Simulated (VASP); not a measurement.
# Fe (Im-3m) in VASP: a series of runs

Fe is run at these levels: PBE0, PBE; tasks: single point.

All numbers are computed with VASP 6.6.1; they aren't measurements. Logs are shortened: lines on timing, memory, paths and dates and some standing lists are left out, and cuts for length are marked.

## Step 1: The cell of the first run

The structure is cubic, space group Im-3m (No. 229). The conventional cell has a = 2.907 Å, b = 2.907 Å, c = 2.907 Å, α = 90.00°, β = 90.00°, γ = 90.00°. Fe (site symmetry m-3m) has 14 Fe at 2.52 to 2.91 Å within 3.3 Å.

## Step 2: Single point, PBE0, collinear spin, ferromagnetic start

POSCAR reads:

```
Fe
1.0
   -1.4534916535      1.4534916535      1.4534916535
    1.4534916535     -1.4534916535      1.4534916535
    1.4534916535      1.4534916535     -1.4534916535
Fe
1
Direct
    0.0000000000      0.0000000000      0.0000000000
```

INCAR.step1 reads:

```
  PREC = Accurate
  ENCUT = 510
  EDIFF = 1E-5
  ISMEAR = -1
  SIGMA = 0.05
  LREAL = False
  LASPH = True
  NELM = 200
  ALGO = Normal
  ISIF = 2
  LWAVE = True
  ISPIN = 2
  MAGMOM = 3
  LORBIT = 11
  LMAXMIX = 4
  GGA = PE
  NBANDS = 18
  GGA_COMPAT = False
```

INCAR.step2 reads:

```
  PREC = Accurate
  ENCUT = 510
  EDIFF = 1E-6
  ISMEAR = -1
  SIGMA = 0.05
  LREAL = False
  LASPH = True
  NELM = 200
  ALGO = Normal
  ISIF = 2
  LWAVE = False
  LCHARG = True
  ISPIN = 2
  MAGMOM = 3
  LORBIT = 11
  LMAXMIX = 4
  GGA = PE
  LHFCALC = True
  AEXX = 0.25
  PRECFOCK = Normal
  LELF = True
  LVHAR = True
  ISTART = 1
  NBANDS = 18
  GGA_COMPAT = False
```

KPOINTS reads:

```
regular mesh
0
Gamma
  7 7 7
```

Potentials or basis: VASP PAW PBE potentials, release 64 (Fe_sv).

Started as:

```
$ cat potpaw_PBE.64/Fe_sv/POTCAR > POTCAR
$ cp INCAR.step1 INCAR
$ mpirun -np 1 vasp_std > vasp.out
$ cp INCAR.step2 INCAR
$ mpirun -np 1 vasp_std > vasp.out
```

OUTCAR:

```text
PREC = Accurate
   ENCUT = 510
   EDIFF = 1E-6
   ISMEAR = -1
   LREAL = False
   LASPH = True
   NELM = 200
   ISIF = 2
   ISPIN = 2
   LORBIT = 11
   GGA = PE
   LHFCALC = True
   AEXX = 0.25
   PRECFOCK = Normal
   ISTART = 1

 ion  position               nearest neighbor table
   1  0.000  0.000  0.000-

  LATTYP: Found a body centered cubic cell.
 ALAT       =     2.9069833070

  Lattice vectors:

 A1 = (  -1.4534916535,   1.4534916535,   1.4534916535)
 A2 = (   1.4534916535,  -1.4534916535,   1.4534916535)
 A3 = (   1.4534916535,   1.4534916535,  -1.4534916535)

Analysis of symmetry for initial positions (statically):
=====================================================================
 Subroutine PRICEL returns:
 Original cell was already a primitive cell.

 Routine SETGRP: Setting up the symmetry group for a
 body centered cubic supercell.

 Subroutine GETGRP returns: Found 48 space group operations
 (whereof 48 operations were pure point group operations)
 out of a pool of 48 trial point group operations.

The static configuration has the point symmetry O_h .

Analysis of symmetry for dynamics (positions and initial velocities):
=====================================================================
 Subroutine PRICEL returns:
 Original cell was already a primitive cell.

 Routine SETGRP: Setting up the symmetry group for a
 body centered cubic supercell.

 Subroutine GETGRP returns: Found 48 space group operations
 (whereof 48 operations were pure point group operations)
 out of a pool of 48 trial point group operations.

The dynamic configuration has the point symmetry O_h .

Analysis of structural, dynamic, and magnetic symmetry:
=====================================================================
 Subroutine PRICEL returns:
 Original cell was already a primitive cell.

 Routine SETGRP: Setting up the symmetry group for a
 body centered cubic supercell.

 Subroutine GETGRP returns: Found 48 space group operations
 (whereof 48 operations were pure point group operations)
 out of a pool of 48 trial point group operations.

The overall configuration has the point symmetry O_h .

 Subroutine INISYM returns: Found 48 space group operations
 (whereof 48 operations are pure point group operations),
 and found     1 'primitive' translations

[... 109 lines left out ...]
  Fermi-wavevector in a.u.,A,eV,Ry     =   1.787924  3.378686 43.493346  3.196671
  Thomas-Fermi vector in A             =   2.851205
   LORBIT       =     11    0 simple, 1 ext, 2 COOP (PROOUT), +10 PAW based schemes
   GGA     = PE    functional components
   LHFCALC =     T    Hartree Fock is set to
   PRECFOCK=normal    Normal, Fast or Accurate (Low or Medium for compatibility)
   ENCUT4O =  -1.0   cutoff for four orbital integrals eV
   NKREDX  =     1    reduce k-point grid by
   NKREDY  =     1    reduce k-point grid by
   NKREDZ  =     1    reduce k-point grid by
   AEXX    =    0.2500 exact exchange contribution
   HFSCREEN=    0.0000 screening length (either q_TF or 0.3 A-1)
   HFSCREENC=   0.0000 screening length for correlation (either q_TF or 0.3 A-1)
   ENCUTFOCK=  -1.0 apply spherical cutoff to Coloumb kernel
   IVDW    =     0    specifies the selected vdW correction
   LEPSILON=     F    determine dielectric tensor
   LRPA    =     F    only Hartree local field effects (RPA)
 spin polarized calculation
  energy-cutoff  :      510.00
  volume of cell :       12.28
 maximum number of plane-waves:       330
  NGX = 14; NGY = 14; NGZ = 14

 number of electron      16.0000031 magnetization       2.8578664

 Free energy of the ion-electron system (eV)
  ---------------------------------------------------
  ext. energy  EPLUGINS =         0.00000000
  ---------------------------------------------------
  free energy    TOTEN  =       -12.75051700 eV

  energy without entropy =      -12.74820043  energy(sigma->0) =      -12.74935871

 E-fermi :  11.1970     XC(G=0): -10.3499

 val. band max:       10.7987562648   @ k =   0.1429   0.1429   0.0000
 cond. band min:      11.2458301609   @ k =  -0.2857   0.2857   0.1429
 fundamental gap:      0.4470738961
 Fermi energy:        11.1969957545

 spin component 1

 k-point     1 :       0.0000    0.0000    0.0000
  band No.  band energies     occupation
      1     -84.3110      1.00000
      2     -48.6894      1.00000
      3     -48.6894      1.00000
      4     -48.6894      1.00000
      5       1.3875      1.00000
      6       5.6587      1.00000
[... 396 lines left out ...]
      4     -48.9246      1.00000
      5       3.8020      1.00000
      6       3.8360      1.00000
[... 10 lines left out ...]
     17      54.2535      0.00000
     18      54.2535      0.00000
 Fermi energy:        11.1969957545

 spin component 2

 k-point     1 :       0.0000    0.0000    0.0000
  band No.  band energies     occupation
      1     -79.5879      1.00000
      2     -43.5688      1.00000
      3     -43.5688      1.00000
      4     -43.5688      1.00000
      5       0.8565      1.00000
      6      12.4976      0.00000
[... 397 lines left out ...]
      5       8.0357      1.00000
      6       8.2687      1.00000
[... 10 lines left out ...]
     17      54.7087      0.00000
     18      54.7087      0.00000

------------------------ aborting loop because EDIFF is reached ----------------------------------------

  FORCE on cell =-STRESS in cart. coord.  units (eV):
  Direction    XX          YY          ZZ          XY          YZ          ZX
  --------------------------------------------------------------------------------------
  -------------------------------------------------------------------------------------
  Total       -0.2031288     -0.2031288     -0.2031288      0.0000000      0.0000000     -0.0000000
  in kB      -26.4962587    -26.4962587    -26.4962587      0.0000000      0.0000000     -0.0000000
  external PRESSURE =     -26.4962587 kB  Pullay stress =       0.0000000 kB

 VOLUME and BASIS-vectors are now :
 -----------------------------------------------------------------------------
  energy-cutoff  :      510.00
  volume of cell :       12.28
      direct lattice vectors                 reciprocal lattice vectors
    -1.453491653  1.453491653  1.453491653     0.000000000  0.343999223  0.343999223
     1.453491653 -1.453491653  1.453491653     0.343999223  0.000000000  0.343999223
     1.453491653  1.453491653 -1.453491653     0.343999223  0.343999223  0.000000000

 POSITION                                       TOTAL-FORCE (eV/Angst)
 -----------------------------------------------------------------------------------
      0.00000      0.00000      0.00000        -0.000000      0.000000     -0.000000
 -----------------------------------------------------------------------------------
    total drift:                                0.000000      0.000000      0.000000

  FREE ENERGIE OF THE ION-ELECTRON SYSTEM (eV)
  ---------------------------------------------------
  free  energy   TOTEN  =       -12.7505170030 eV

  energy  without entropy=      -12.7482004251  energy(sigma->0) =      -12.74935871

 total charge

# of ion       s       p       d       tot
------------------------------------------
    1        2.173   6.024   5.470  13.668

 magnetization (x)

# of ion       s       p       d       tot
------------------------------------------
    1       -0.008  -0.027   3.098   3.062
```

OUTCAR.step1:

```text
PREC = Accurate
   ENCUT = 510
   EDIFF = 1E-5
   ISMEAR = -1
   LREAL = False
   LASPH = True
   NELM = 200
   ISIF = 2
   ISPIN = 2
   LORBIT = 11
   GGA = PE
[... 1068 lines left out ...]
    total drift:                                0.000000     -0.000000      0.000000

  FREE ENERGIE OF THE ION-ELECTRON SYSTEM (eV)
  ---------------------------------------------------
  free  energy   TOTEN  =        -8.3275628168 eV

  energy  without entropy=       -8.3210128560  energy(sigma->0) =       -8.32428784

 total charge

# of ion       s       p       d       tot
------------------------------------------
    1        2.175   6.019   5.497  13.691

 magnetization (x)

# of ion       s       p       d       tot
------------------------------------------
    1       -0.001  -0.005   2.322   2.316
```

Run time: 28 min. Hardware: 1 thread of Intel Xeon Platinum 8488C (Sapphire Rapids), shared host; peak memory 0.14 GiB.

Results:

```
Free energy                                           : -12.7505 eV
Pressure                                              : -2.6 GPa
Net moment                                            : 2.86 μB per cell
Site moments                                          : Fe +3.06 μB
Valence electrons inside the program's atomic spheres : Fe 13.67
```

Levels at points of the mesh, in eV from the Fermi level:
Spin up:
| k point | band 5 | band 6 | band 7 | band 8 | band 9 | band 10 | band 11 | band 12 | band 13 | band 14 |
| --- | --- | --- | --- | --- | --- | --- | --- | --- | --- | --- |
| (0.00, 0.00, 0.00) | -9.81 | -5.54 | -5.54 | -5.54 | -4.35 | -4.35 | 25.05 | 25.05 | 25.05 | 30.19 |
Spin down:
```csv
k point,band 5,band 6,band 7,band 8,band 9,band 10
"(0.00, 0.00, 0.00)",-10.34,1.30,1.30,1.30,4.05,4.05
```

Caveat: the k points lie up to 0.44 Å⁻¹ apart; the PAW data sets were made with another functional, which shifts forces and pressure a little.

## Step 3: Single point, PBE, collinear spin, ferromagnetic start

This run uses another cell than the first one, of 12.02 Å³/atom.

INCAR reads:

```
SYSTEM = Fe
PREC = Accurate
ENCUT = 690
EDIFF = 1E-6
ISMEAR = 0
SIGMA = 0.023
LREAL = .False.
LASPH = .True.
NELM = 200
ALGO = Normal
ISIF = 2
LWAVE = .False.
LCHARG = .True.
ISPIN = 2
MAGMOM = 3
LORBIT = 11
LMAXMIX = 4
GGA = PE
LELF = .True.
LVHAR = .True.
NBANDS = 18
GGA_COMPAT = .False.
```

KPOINTS reads:

```
Automatic mesh
0
Gamma
  13 13 13
  0 0 0
```

POSCAR reads:

```
Fe
1.0
   -1.4430000000      1.4430000000      1.4430000000
    1.4430000000     -1.4430000000      1.4430000000
    1.4430000000      1.4430000000     -1.4430000000
Fe
1
Direct
    0.0000000000      0.0000000000      0.0000000000
```

Potentials or basis: VASP PAW PBE potentials, release 64 (Fe_sv).

Started as:

```
$ cat potpaw_PBE.64/Fe_sv/POTCAR > POTCAR
$ mpirun -np 1 vasp_std > vasp.out
```

Run time: 39 s. Hardware: 1 thread of AMD EPYC 7R13 (Zen 3), shared host; peak memory 0.14 GiB.

The run converged. Its results:

* Free energy: -8.3306 eV
* Pressure: -10.9 GPa
* Net moment: 2.25 μB per cell
* Site moments: Fe +2.27 μB
* Valence electrons inside the program's atomic spheres: Fe 13.71

Levels at points of the mesh, in eV from the Fermi level:
Spin up:
| k point | band 7 | band 8 | band 9 | band 10 | band 11 | band 12 |
| --- | --- | --- | --- | --- | --- | --- |
| (0.00, 0.00, 0.00) | -2.17 | -2.17 | -1.06 | -1.06 | 24.00 | 24.00 |
Spin down:
```tsv
k point	band 4	band 5	band 6	band 7	band 8	band 9	band 10	band 11
(0.00, 0.00, 0.00)	-51.17	-8.00	-0.19	-0.19	-0.19	1.77	1.77	23.72
```

Caveat: the cell stands under tension.
